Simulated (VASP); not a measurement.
# Ti2O (P-6m2) in VASP: single point with PBE

Aim: the single point of Ti2O with PBE.

Program: VASP 6.6.1. These are calculated values, not measurements. Logs are shortened: lines on timing, memory, paths and dates and some standing lists are left out, and cuts for length are marked.

## Step 1: The cell of the first run

It takes space group P-6m2 (No. 187, hexagonal). Conventional cell: a = 3.412 Å, b = 3.412 Å, c = 7.401 Å, α = 90.00°, β = 90.00°, γ = 120.00°. Ti (site symmetry -6m2) has 5 Ti at 1.97 to 2.36 Å within 2.6 Å. Within 2.6 Å of Ti (site symmetry -6m2) lie 3 Ti at 1.97 Å. Within 3.1 Å of Ti (site symmetry 3m) lie 5 Ti at 2.36 to 3.07 Å and 6 O at 2.38 Å. Within 2.6 Å of O (site symmetry -6m2) lie 3 O at 1.97 Å and 6 Ti at 2.38 Å. O (site symmetry -6m2) has 3 O at 1.97 Å and 6 Ti at 2.38 Å within 2.6 Å.

## Step 2: Single point, PBE, collinear spin, ferromagnetic start

Input file INCAR:

```
SYSTEM = Ti2O
PREC = Accurate
ENCUT = 520
EDIFF = 1E-6
ISMEAR = 0
SIGMA = 0.1
LREAL = .FALSE.
LASPH = .TRUE.
NELM = 150
ALGO = Normal
ISIF = 2
LWAVE = .FALSE.
LCHARG = .FALSE.
ISPIN = 2
MAGMOM = 1 1 1 1 0 0
LORBIT = 11
LMAXMIX = 4
GGA = PE
NBANDS = 43
```

Input file KPOINTS:

```
regular mesh
0
G
  6 6 4
  0 0 0
```

Input file POSCAR:

```
Ti2O
1.0
    3.4120997800      0.0000000000      0.0000000000
   -1.7060498900      2.9549650900      0.0000000000
    0.0000000000      0.0000000000      7.4012270200
Ti O
4 2
Direct
    0.0000000000      0.0000000000      0.5000000000
    0.3333333300      0.6666666700      0.5000000000
    0.0000000000      0.0000000000      0.8187579300
    0.0000000000      0.0000000000      0.1812420700
    0.3333333300      0.6666666700      0.0000000000
    0.6666666700      0.3333333300      0.0000000000
```

Potentials or basis: VASP PAW PBE potentials, release 64 (Ti_sv, O).

The run is started by

```sh
$ cat potpaw_PBE.64/Ti_sv/POTCAR potpaw_PBE.64/O/POTCAR > POTCAR
$ mpirun -np 1 vasp_std > vasp.out
```

OUTCAR:

```text
SYSTEM = Ti2O
   PREC = Accurate
   ENCUT = 520
   EDIFF = 1E-6
   ISMEAR = 0
   LREAL = .FALSE.
   LASPH = .TRUE.
   NELM = 150
   ISIF = 2
   ISPIN = 2
   LORBIT = 11
   GGA = PE

 ion  position               nearest neighbor table
   1  0.000  0.000  0.500-   2 1.97   2 1.97   2 1.97   4 2.36   3 2.36
   2  0.333  0.667  0.500-   1 1.97   1 1.97   1 1.97
   3  0.000  0.000  0.819-   1 2.36   5 2.38   6 2.38   6 2.38   5 2.38   6 2.38   5 2.38   4 2.68

   4  0.000  0.000  0.181-   1 2.36   5 2.38   6 2.38   6 2.38   5 2.38   6 2.38   5 2.38   3 2.68

   5  0.333  0.667  0.000-   3 2.38   4 2.38   3 2.38   4 2.38   3 2.38   4 2.38
   6  0.667  0.333  0.000-   3 2.38   4 2.38   3 2.38   4 2.38   3 2.38   4 2.38

  LATTYP: Found a hexagonal cell.
 ALAT       =     3.4120997800
 C/A-ratio  =     2.1691121295

  Lattice vectors:

 A1 = (   3.4120997800,   0.0000000000,   0.0000000000)
 A2 = (  -1.7060498900,   2.9549650900,   0.0000000000)
 A3 = (   0.0000000000,   0.0000000000,   7.4012270200)

Analysis of symmetry for initial positions (statically):
=====================================================================
 Subroutine PRICEL returns:
 Original cell was already a primitive cell.

 Routine SETGRP: Setting up the symmetry group for a
 hexagonal supercell.

 Subroutine GETGRP returns: Found 12 space group operations
 (whereof 12 operations were pure point group operations)
 out of a pool of 24 trial point group operations.

The static configuration has the point symmetry D_3h.

Analysis of symmetry for dynamics (positions and initial velocities):
=====================================================================
 Subroutine PRICEL returns:
 Original cell was already a primitive cell.

 Routine SETGRP: Setting up the symmetry group for a
 hexagonal supercell.

 Subroutine GETGRP returns: Found 12 space group operations
 (whereof 12 operations were pure point group operations)
 out of a pool of 24 trial point group operations.

The dynamic configuration has the point symmetry D_3h.

Analysis of structural, dynamic, and magnetic symmetry:
=====================================================================
 Subroutine PRICEL returns:
 Original cell was already a primitive cell.

 Routine SETGRP: Setting up the symmetry group for a
 hexagonal supercell.

 Subroutine GETGRP returns: Found 12 space group operations
 (whereof 12 operations were pure point group operations)
 out of a pool of 24 trial point group operations.

The overall configuration has the point symmetry D_3h.

 Subroutine INISYM returns: Found 12 space group operations
 (whereof 12 operations are pure point group operations),
 and found     1 'primitive' translations

----------------------------------------------------------------------------------------

                                     Primitive cell

  volume of cell :      74.6239

  direct lattice vectors                    reciprocal lattice vectors
     3.412099780  0.000000000  0.000000000     0.293074665  0.169206737  0.000000000
    -1.706049890  2.954965090  0.000000000     0.000000000  0.338413473  0.000000000
     0.000000000  0.000000000  7.401227020     0.000000000  0.000000000  0.135112732

  length of vectors
     3.412099780  3.412099780  7.401227020     0.338413473  0.338413473  0.135112732

  position of ions in fractional coordinates (direct lattice)
     0.000000000  0.000000000  0.500000000
     0.333333330  0.666666670  0.500000000
     0.000000000  0.000000000  0.818757930
     0.000000000  0.000000000  0.181242070
     0.333333330  0.666666670  0.000000000
     0.666666670  0.333333330  0.000000000

  ion indices of the primitive-cell ions
   primitive index   ion index
                 1           1
                 2           2
                 3           3
                 4           4
                 5           5
                 6           6

----------------------------------------------------------------------------------------

 KPOINTS: regular mesh

Automatic generation of k-mesh.
 Grid dimensions read from file:
 generate k-points for:    6    6    4

[... 39 lines left out ...]
  0.333333  0.166667  0.500000     12.000000
  0.333333  0.333333  0.500000      2.000000
   k-points           NKPTS =     21   k-points in BZ     NKDIM =     21   number of bands    NBANDS=     43
   number of dos      NEDOS =    301   number of ions     NIONS =      6
   total plane-waves  NPLWV =  43904
   dimension x,y,z NGX =    28 NGY =   28 NGZ =   56
   dimension x,y,z NGXF=    56 NGYF=   56 NGZF=  112
   ions per type =               4   2
   NGX,Y,Z   is equivalent  to a cutoff of  13.64, 13.64, 12.58 a.u.
   NGXF,Y,Z  is equivalent  to a cutoff of  27.28, 27.28, 25.16 a.u.
 SYSTEM =  Ti2O
   PREC   = accura    normal or accurate (medium, high low for compatibility)
   ISTART =      0    job   : 0-new  1-cont  2-samecut
   ICHARG =      2    charge: 1-file 2-atom 10-const
   ISPIN  =      2    spin polarized calculation?
   LNONCOLLINEAR =      F non collinear calculations
   LSORBIT =      F    spin-orbit coupling
   LASPH  =      T    aspherical Exc in radial PAW
   ENCUT  =  520.0 eV  38.22 Ry    6.18 a.u.   6.34  6.34 13.76*2*pi/ulx,y,z
   NELM   =    150;   NELMIN=  2; NELMDL= -5     # of ELM steps
   EDIFF  = 0.1E-05   stopping-criterion for ELM
   LREAL  =      F    real-space projection
   EDIFFG = 0.1E-04   stopping-criterion for IOM
   NSW    =      0    number of steps for IOM
   IBRION =     -1    ionic relax: 0-MD 1-quasi-New 2-CG
   NFREE  =      0    steps in history (QN), initial steepest desc. (CG)
   ISIF   =      2    stress and relaxation
   ISYM   =      2    0-nonsym 1-usesym 2-fastsym
   POTIM  = 0.5000    time-step for ionic-motion
   TEBEG  =    0.0;   TEEND  =   0.0 temperature during run
   PSTRESS=    0.0 pullay stress
   NELECT =      60.0000    total number of electrons
   NUPDOWN=      -1.0000    fix difference up-down
   EMIN   =  10.00;   EMAX   =-10.00  energy-range for DOS
   EFERMI =   0.00;   METHOD = LEGACY
   ISMEAR =     0;   SIGMA  =   0.10  broadening in eV -4-tet -1-fermi 0-gaus
   EFERMI_NEDOS =   21; number of points for ismear=-14 and -15
   IALGO  =     38    algorithm
   IMIX   =      4    mixing-type and parameters
     AMIX     =   0.40;   BMIX     =  1.00
     AMIX_MAG =   1.60;   BMIX_MAG =  1.00
  volume/ion in A,a.u.               =      12.44        83.93
  Fermi-wavevector in a.u.,A,eV,Ry     =   1.522297  2.876724 31.529969  2.317387
  Thomas-Fermi vector in A             =   2.630895
   LORBIT       =     11    0 simple, 1 ext, 2 COOP (PROOUT), +10 PAW based schemes
   GGA     = PE    functional components
   LHFCALC =     F    Hartree Fock is set to
   AEXX    =    0.0000 exact exchange contribution
   IVDW    =     0    specifies the selected vdW correction
   LEPSILON=     F    determine dielectric tensor
   LRPA    =     F    only Hartree local field effects (RPA)
 spin polarized calculation
 Gauss-broadening in eV      SIGMA  =   0.10
  energy-cutoff  :      520.00
  volume of cell :       74.62
 maximum number of plane-waves:      2021
 NGX is ok and might be reduce to    28
   NGX = 13   NGY = 13   NGZ = 27

 number of electron      59.9999990 magnetization       0.0048552

 Free energy of the ion-electron system (eV)
  ---------------------------------------------------
  ext. energy  EPLUGINS =         0.00000000
  ---------------------------------------------------
  free energy    TOTEN  =       -37.14613696 eV

  energy without entropy =      -37.11702821  energy(sigma->0) =      -37.13158258

 E-fermi :   8.8762     XC(G=0): -11.9836

 val. band max:        8.8593422468   @ k =   0.1667   0.0000   0.5000
 cond. band min:       8.9201347314   @ k =   0.3333   0.1667   0.2500
 fundamental gap:      0.0607924846
 Fermi energy:         8.8762012750

 spin component 1

 k-point     1 :       0.0000    0.0000    0.0000
  band No.  band energies     occupation
      1     -48.6530      1.00000
      2     -48.5861      1.00000
      3     -48.0825      1.00000
      4     -45.3993      1.00000
      5     -25.5754      1.00000
      6     -25.5754      1.00000
[... 934 lines left out ...]
     41      12.2892      0.00000
     42      12.5540      0.00000
 Fermi energy:         8.8762012750

 spin component 2

 k-point     1 :       0.0000    0.0000    0.0000
  band No.  band energies     occupation
      1     -48.6534      1.00000
      2     -48.5867      1.00000
      3     -48.0798      1.00000
      4     -45.3969      1.00000
      5     -25.5721      1.00000
      6     -25.5721      1.00000
[... 934 lines left out ...]
     41      12.2897      0.00000
     42      12.5553      0.00000
 [bands above 42 left out]

------------------------ aborting loop because EDIFF is reached ----------------------------------------

  FORCE on cell =-STRESS in cart. coord.  units (eV):
  Direction    XX          YY          ZZ          XY          YZ          ZX
  --------------------------------------------------------------------------------------
  -------------------------------------------------------------------------------------
  Total       14.4680449     14.4680449     -0.1073389     -0.0000000      0.0000000      0.0000000
  in kB      310.6294497    310.6294498     -2.3045700     -0.0000000      0.0000000      0.0000000
  external PRESSURE =     206.3181099 kB  Pullay stress =       0.0000000 kB

 VOLUME and BASIS-vectors are now :
 -----------------------------------------------------------------------------
  energy-cutoff  :      520.00
  volume of cell :       74.62
      direct lattice vectors                 reciprocal lattice vectors
     3.412099780  0.000000000  0.000000000     0.293074665  0.169206737  0.000000000
    -1.706049890  2.954965090  0.000000000     0.000000000  0.338413473  0.000000000
     0.000000000  0.000000000  7.401227020     0.000000000  0.000000000  0.135112732

 POSITION                                       TOTAL-FORCE (eV/Angst)
 -----------------------------------------------------------------------------------
      0.00000      0.00000      3.70061         0.000000     -0.000000     -0.000000
     -0.00000      1.96998      3.70061         0.000000     -0.000000     -0.000000
      0.00000      0.00000      6.05981         0.000000     -0.000000      4.138641
      0.00000      0.00000      1.34141         0.000000     -0.000000     -4.138641
     -0.00000      1.96998      0.00000         0.000000      0.000000     -0.000000
      1.70605      0.98499      0.00000        -0.000000     -0.000000     -0.000000
 -----------------------------------------------------------------------------------
    total drift:                                0.000027     -0.000016     -0.000000

  FREE ENERGIE OF THE ION-ELECTRON SYSTEM (eV)
  ---------------------------------------------------
  free  energy   TOTEN  =       -37.1461369595 eV

  energy  without entropy=      -37.1170282086  energy(sigma->0) =      -37.13158258

 total charge

# of ion       s       p       d       tot
------------------------------------------
    1        2.200   6.108   3.114  11.421
    2        2.217   6.117   2.793  11.128
    3        2.165   6.095   1.875  10.135
    4        2.165   6.095   1.875  10.135
    5        1.627   3.262   0.000   4.889
    6        1.622   3.275   0.000   4.897
--------------------------------------------------
tot         11.997  30.951   9.656  52.604

 magnetization (x)

# of ion       s       p       d       tot
------------------------------------------
    1        0.000   0.000   0.003   0.003
    2        0.000   0.000   0.003   0.003
    3       -0.000  -0.000  -0.001  -0.001
    4       -0.000  -0.000  -0.001  -0.001
    5       -0.000  -0.000   0.000  -0.000
    6       -0.000   0.000   0.000   0.000
--------------------------------------------------
tot          0.000   0.000   0.005   0.005
```

Wall time 3.1 min (1 thread of Intel Xeon Platinum 8375C at 2.90GHz (Ice Lake), shared host); peak memory 0.28 GiB.

Results:

```yaml
Free_energy: -37.1461 eV
Pressure: 20.6 GPa
Largest_force: 4.139 eV/Å
Band_gap_on_the_k_mesh: zero (filled and empty bands overlap)
Net_moment: 0.00 μB per cell
Valence_electrons_inside_the_program's_atomic_spheres: Ti 11.42, 11.13, 10.13; O 4.89, 4.90
```

Forces on the atoms (eV/Å):
```
Ti   0.000  0.000  0.000
Ti   0.000  0.000  0.000
Ti   0.000  0.000  4.139
Ti   0.000  0.000 -4.139
O    0.000  0.000  0.000
O    0.000  0.000  0.000
```

Stress tensor (GPa, compression positive):
```
31.06  0.00  0.00
 0.00 31.06  0.00
 0.00  0.00 -0.23
```

Caveat: forces of over 1 eV/Å act on the atoms, so gaps and moduli don't describe the material at rest.
